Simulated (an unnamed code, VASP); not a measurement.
# Two plane-wave programs on GaP

```xyz
4
Lattice="3.8811 0.0000 0.0000 -1.9405 3.3611 0.0000 0.0000 0.0000 18.2908" Properties=species:S:1:pos:R:3 pbc="T T T"
Ga    0.0000    2.2408    4.8954
Ga    5.8216   -1.1204    9.8508
P     1.9405    1.1204    4.5000
P     3.8811    0.0000    9.4554
```

Alike in both runs: task single point; functional PBE; dispersion D3(BJ); k mesh 9 × 9 × 1; occupations gaussian, width 0.05 eV; no spin polarisation.

|  | VASP | unnamed code |
| --- | --- | --- |
| version | VASP 6.6.1 | unnamed code |
| potentials or method | VASP PAW PBE potentials, release 64 (Ga_d, P), cutoff 400 eV | scalar-relativistic, plane waves, PAW |
| valence electrons in the cell | 36 | 36 |

The unnamed code gave:

- gap on the k mesh at the Fermi level (eV): 0.98
- least direct gap on the mesh (eV): 1.35
- rms of the force components (eV/Å): 0.025

Q: What did VASP give for the same quantities?

A: gap on the k mesh at the Fermi level (eV): 0.99; least direct gap on the mesh (eV): 1.36; rms of the force components (eV/Å): 0.026.

Cost of the runs:

- unnamed code: 6.7 s of wall time on 1 thread of an Arm Neoverse V2, started by `dft run input.yaml --threads 1 --pin off --max-ram 3072MiB --backend cpu --events-out ev --progress --plain --runs-dir out`.

Each run was timed once on a shared host, so it is rough. A time includes anything else that the run computed. The unnamed code was a development build. These times show the scale of the cost.
